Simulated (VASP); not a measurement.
# SiGe: single point with PBE

SiGe, a slab with vacuum:

```
Si Ge
1.0
     3.99700    0.00000    0.00000
    -1.99850    3.46150    0.00000
     0.00000    0.00000   28.00000
Si Ge
1 1
Direct
  0.33333 0.66667 0.50511
  0.66667 0.33333 0.49489
```

| Quantity | Value |
| --- | --- |
| Program | VASP 6.6.1 |
| Task | single point |
| Functional | PBE |
| Potentials or basis | VASP PAW PBE potentials, release 64 (Si, Ge_d) |
| Cutoff | 410 eV |
| k mesh | 12 × 12 × 1 |
| Occupations | gaussian, width 0.1 eV |
| Spin | no spin polarisation |
| Dipole correction | yes |
| Further INCAR settings | ALGO = Normal; EDIFF = 1e-06; NBANDS = 16; NELMDL = -8 |

The largest force is 0.309 eV/Å and the band gap on the k mesh is 0.01 eV.

Forces on the atoms (eV/Å):
```
Si   0.000  0.000  0.309
Ge   0.000  0.000 -0.309
```

Levels at points of the mesh, in eV from the valence-band top:
| k point | band 5 | band 6 | band 7 | band 8 | band 9 | band 10 | band 11 | band 12 | band 13 | band 14 |
| --- | --- | --- | --- | --- | --- | --- | --- | --- | --- | --- |
| (0.00, 0.00, 0.00) | -24.78 | -11.61 | -3.06 | -1.55 | -1.55 | 0.15 | 2.95 | 2.96 | 2.96 | 4.26 |
| (0.50, 0.00, 0.00) | -24.78 | -9.61 | -7.66 | -2.96 | -1.01 | 0.71 | 0.75 | 5.79 | 6.36 | 6.92 |

Wall time 110 s on 1 thread of Intel Xeon 8481C (shared host), peak memory 0.42 GiB.

Caveat: semilocal functionals underestimate gaps, and a narrow one can read as zero.
